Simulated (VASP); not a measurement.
Cr: single point with PBE

Crystal: Cr.

```
Cr
1.0
     2.01021   -3.40693    0.00000
     2.01021    3.40693    0.00000
     0.00000    0.00000    4.02577
Cr
4
Direct
  0.15250 0.84750 0.07850
  0.65250 0.34750 0.42150
  0.84750 0.15250 0.92150
  0.34750 0.65250 0.57850
```

| Property | Result |
| --- | --- |
| Program | VASP 6.6.1 |
| Task | single point |
| Functional | PBE |
| Potentials or basis | VASP PAW PBE potentials, release 64 (Cr_pv) |
| Cutoff | 520 eV |
| k mesh | 6 × 6 × 4 |
| Occupations | gaussian, width 0.1 eV |
| Spin | collinear spin, ferromagnetic start |
| Starting moments | [3.0, 3.0, 3.0, 3.0] μB |

```json
{
  "Pressure": "-1.6 GPa",
  "Largest force": "0.841 eV/Å",
  "Band gap on the k mesh": "zero (filled and empty bands overlap)",
  "Net moment": "0.00 μB per cell",
  "Valence electrons inside the program's atomic spheres": "Cr 11.07"
}
```

Forces on the atoms (eV/Å):
```
Cr   0.000 -0.707 -0.455
Cr   0.000 -0.707  0.455
Cr   0.000  0.707  0.455
Cr   0.000  0.707 -0.455
```

Stress tensor (GPa, compression positive):
```
-3.65  0.00  0.00
 0.00  7.13  0.00
 0.00  0.00 -8.29
```

Levels at points of the mesh, in eV from the Fermi level:
Spin up:
| k point | band 22 | band 23 | band 24 | band 25 | band 26 | band 27 |
| --- | --- | --- | --- | --- | --- | --- |
| (0.00, 0.00, 0.00) | -1.15 | -0.11 | 0.08 | 0.08 | 0.45 | 0.58 |
| (0.50, 0.00, 0.00) | -1.54 | -0.29 | -0.29 | 0.44 | 0.44 | 1.31 |
| (0.50, 0.50, 0.00) | -0.49 | -0.40 | 0.28 | 0.30 | 0.86 | 1.06 |
| (0.00, 0.00, 0.50) | -0.83 | 0.01 | 0.01 | 0.13 | 0.13 | 0.46 |
| (0.50, 0.00, 0.50) | -0.90 | -0.69 | -0.69 | 0.81 | 0.81 | 1.27 |
| (0.50, 0.50, 0.50) | -1.11 | -1.10 | -1.10 | 0.52 | 0.52 | 0.94 |
Spin down:
```tsv
k point	band 22	band 23	band 24	band 25	band 26	band 27
(0.00, 0.00, 0.00)	-1.15	-0.11	0.08	0.08	0.45	0.58
(0.50, 0.00, 0.00)	-1.54	-0.29	-0.29	0.44	0.44	1.31
(0.50, 0.50, 0.00)	-0.49	-0.40	0.28	0.30	0.86	1.06
(0.00, 0.00, 0.50)	-0.83	0.01	0.01	0.13	0.13	0.46
(0.50, 0.00, 0.50)	-0.90	-0.69	-0.69	0.81	0.81	1.27
(0.50, 0.50, 0.50)	-1.11	-1.10	-1.10	0.52	0.52	0.94
```

Run time: 120 s on 1 thread of Intel(R) Xeon(R) 6975P-C (Granite Rapids), with other jobs on the host, peak memory 0.25 GiB.

Caveat: the k points lie up to 0.39 Å⁻¹ apart; the moments typed at the start vanished in this run.
